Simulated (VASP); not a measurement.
Crystal: Lu.

```
Lu
1.0
     3.51805    0.00000    0.00000
    -1.75903    3.04672    0.00000
     0.00000    0.00000    5.44608
Lu
2
Direct
  0.33333 0.66667 0.25000
  0.66667 0.33333 0.75000
```

Base run:

* Program: VASP 6.6.1
* Functional: PBEsol
* Potentials or basis: VASP PAW PBE potentials, release 64 (Lu)
* Cutoff: 520 eV
* k mesh: 12 × 12 × 7
* Occupations: fermi-dirac, width 0.03 eV
* Spin: no spin polarisation

Its results: band gap on the k mesh zero (bands 25 and 26 overlap by 1.66 eV); pressure -2.6 GPa.

Question: After a change of settings the same cell gave: band gap on the k mesh zero (bands 25 and 26 overlap by 1.61 eV); pressure -5.0 GPa. Which change was it?
A. functional from PBEsol to PBE
B. functional from PBEsol to PBE; further incar settings from ALGO = Normal; EDIFF = 1e-08; NBANDS = 32 to ALGO = Normal; EDIFF = 1e-06; NBANDS = 32
C. functional from PBEsol to LDA

Answer: C.

LDA binds more tightly than PBEsol, so the same cell stands under less pressure.

Caveats: the PAW data sets were made with another functional, which shifts forces and pressure a little; spin-orbit coupling is left out, which moves the levels of the heavy elements; the cell stands under tension (at least some runs).

Run times: 4 timed runs behind this (inputs of 2 atoms) took 98 s to 2.2 min of wall time each, on one MPI rank of Intel Xeon Platinum 8259CL (Skylake/Cascade Lake). Among them: PBE single point, 98 s. Launch command: `mpirun -np 1 vasp_std > vasp.out`. The hosts were shared with other jobs.
